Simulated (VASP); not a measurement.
A run of VASP 6.6.1 is set up as follows.

Contents of INCAR:

```
SYSTEM = NiO
  PREC = Accurate
  ENCUT = 600
  EDIFF = 1E-7
  ISMEAR = 0
  SIGMA = 0.05
  LREAL = .False.
  LASPH = .True.
  NELM = 60
  ALGO = Normal
  ISIF = 4
  LWAVE = .False.
  LCHARG = .False.
  GGA = PE
  IBRION = 2
  NSW = 60
  EDIFFG = -0.01
```

File KPOINTS:

```
Automatic mesh
0
Gamma
  14 14 14
  0 0 0
```

The input POSCAR:

```
NiO
1.0
    1.4606491166      0.8433061606      2.3852168942
   -1.4606491166      0.8433061606      2.3852168942
    0.0000000000     -1.6866123213      2.3852168942
Ni O
1 1
Direct
    1.0000000000      0.0000000000      0.0000000000
    0.5000000000      0.5000000000      0.5000000000
```

Potentials or basis: VASP PAW PBE potentials, release 64 (Ni, O).

The run is started by

```sh
$ cat potpaw_PBE.64/Ni/POTCAR potpaw_PBE.64/O/POTCAR > POTCAR
$ mpirun -np 1 vasp_std > vasp.out
```

Task: What does it give for the band gap on the k mesh?

Result: Zero (bands 8 and 9 overlap by 2.96 eV).

Final structure:
```
Ni O
1.0
     1.46065    0.84331    2.38522
    -1.46065    0.84331    2.38522
     0.00000   -1.68661    2.38522
Ni O
1 1
Cartesian
  0.0000 0.0000 0.0000
  0.0000 0.0000 3.5778
```

Caveat: the relaxation stopped at its first step, so nothing moved; the run has no spin polarisation; semilocal functionals often make such compounds metallic where correlation or magnetic order opens a gap, which also shifts bond lengths. With open d or f shells a metallic result of PBE can be an artefact of self-interaction; +U or a hybrid may open a gap.

Cost: the PBE cell relaxation behind this (2 atoms in its input) needed 10 s (wall time) on one MPI rank of Intel Xeon 6975P-C (Granite Rapids). The host was shared with other jobs, which can slow a run.
